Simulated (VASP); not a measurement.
Wanted: the native input for a VASP 6.6.1 run.

```
Task                   : single point
Functional             : PBE
Potentials or basis    : VASP PAW PBE potentials, release 64 (Hg, Te)
Cutoff                 : 520 eV
k mesh                 : 14 × 14 × 14
Occupations            : gaussian, width 0.15 eV
Spin                   : no spin polarisation
Dipole correction      : no
Further INCAR settings : ALGO = Normal; EDIFF = 1e-06; NBANDS = 16
```

The structure of HgTe lies in POSCAR:

```
HgTe
1.0
   -0.6985780954      2.9147568810      2.9147568810
    2.9147568810     -0.6985780954      2.9147568810
    2.9147568810      2.9147568810     -0.6985780954
Hg Te
1 1
Direct
    0.0000000000      0.0000000000      0.0000000000
    0.7500000000      0.7500000000      0.7500000000
```

This cell differs from its parent crystal: ratio of the length along [111] to the lengths across it x 0.71, volume and fractional coordinates fixed.

These files were run (other wordings do the same):

INCAR

```
SYSTEM = HgTe
PREC = Accurate ; ENCUT = 520
EDIFF = 1E-6 ; ISMEAR = 0
SIGMA = 0.15 ; LREAL = .False.
LASPH = .True. ; NELM = 60
ALGO = Normal ; ISIF = 2
LWAVE = .False. ; LCHARG = .True.
GGA = PE ; LELF = .True.
LVHAR = .True. ; NBANDS = 16
```

KPOINTS

```
regular mesh
0
Gamma
  14 14 14
  0 0 0
```

Potentials or basis: VASP PAW PBE potentials, release 64 (Hg, Te).

Command:

```bash
$ cat potpaw_PBE.64/Hg/POTCAR potpaw_PBE.64/Te/POTCAR > POTCAR
$ mpirun -np 1 vasp_std > vasp.out
```

Results of the run:

The pressure is 18.8 GPa. The largest force is 9.235 eV/Å and the band gap on the k mesh is zero (band 9 reaches 3.17 eV, above the bottom of band 10 at 2.85 eV).

Caveat: spin-orbit coupling is left out, which moves the levels of the heavy elements; forces of over 1 eV/Å act on the atoms, so gaps and moduli don't describe the material at rest.

Wall time 2.1 min on 1 thread of Intel(R) Xeon(R) Platinum 8488C (Sapphire Rapids), with other jobs on the host, peak memory 0.43 GiB.
